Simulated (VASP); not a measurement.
Here is a VASP 6.6.1 calculation.

File POSCAR:

```
Ga4Sb3N
1.0
    4.0969288892      0.0000000000      0.0000000000
   -2.0484644446      3.5480444956      0.0000000000
    0.0000000000      0.0000000000     13.4364866635
N Sb Ga
1 3 4
Direct
    0.6666666667      0.3333333333     -0.0035708169
    0.6666666667      0.3333333333      0.4987015721
    0.3333333333      0.6666666667      0.7698891764
    0.3333333333      0.6666666667      0.2273396028
    0.6666666667      0.3333333333      0.8535054877
    0.6666666667      0.3333333333      0.3015580156
    0.3333333333      0.6666666667      0.5747586725
    0.3333333333      0.6666666667      0.0278182900
```

The input INCAR.step1:

```
ALGO     = Normal         # electronic algorithm
EDIFF    = 1E-4           # SCF threshold, eV
ENCUT    = 520            # plane-wave cutoff, eV
GGA      = PE             # functional
ISMEAR   = -1             # smearing method
LASPH    = True           # aspherical terms in the spheres
LCHARG   = False          # write CHGCAR
LREAL    = False          # projectors in reciprocal space
LWAVE    = True           # write WAVECAR
NBANDS   = 46             # bands
NELM     = 60             # most SCF steps
PREC     = Accurate       # precision mode
SIGMA    = 0.02           # smearing width, eV
```

INCAR.step2

```
ALGO     = Normal         # electronic algorithm
EDIFF    = 1E-6           # SCF threshold, eV
ENCUT    = 520            # plane-wave cutoff, eV
ISIF     = 2              # what is computed and relaxed
ISMEAR   = -1             # smearing method
ISTART   = 1            
LASPH    = True           # aspherical terms in the spheres
LCHARG   = False          # write CHGCAR
LMIXTAU  = True         
LREAL    = False          # projectors in reciprocal space
LWAVE    = False          # write WAVECAR
METAGGA  = R2SCAN         # meta-GGA
NBANDS   = 46             # bands
NELM     = 60             # most SCF steps
PREC     = Accurate       # precision mode
SIGMA    = 0.02           # smearing width, eV
```

Contents of KPOINTS:

```
k-points
0
Gamma
  6 6 2
```

Potentials or basis: VASP PAW PBE potentials, release 64 (N, Sb, Ga_d).

Command:

```bash
$ cat potpaw_PBE.64/N/POTCAR potpaw_PBE.64/Sb/POTCAR potpaw_PBE.64/Ga_d/POTCAR > POTCAR
$ cp INCAR.step1 INCAR
$ mpirun -np 1 vasp_std > vasp.out
$ cp INCAR.step2 INCAR
$ mpirun -np 1 vasp_std > vasp.out
```

**Question.** Estimate the pressure.

**Answer.** 0.1 GPa.

**Question.** Predict the band gap on the k mesh.

**Answer.** Zero (bands 36 and 37 overlap by 0.47 eV).

Forces in eV/Å, atoms in the order of the input:
```
N    0.000  0.000  0.075
Sb   0.000  0.000 -0.007
Sb   0.000  0.000 -0.006
Sb   0.000  0.000 -0.007
Ga   0.000  0.000 -0.052
Ga   0.000  0.000  0.000
Ga   0.000  0.000 -0.015
Ga   0.000  0.000  0.013
```

Caveat: semilocal functionals underestimate gaps, and a narrow one can read as zero; the PAW data sets were made with another functional, which shifts forces and pressure a little; spin-orbit coupling is left out, which moves the levels of the heavy elements.

Time and hardware: the r2SCAN single point behind this (8 atoms in its input) needed 4.8 min on one MPI rank of AMD EPYC 9R45 (Zen 5). The host was shared with other jobs.
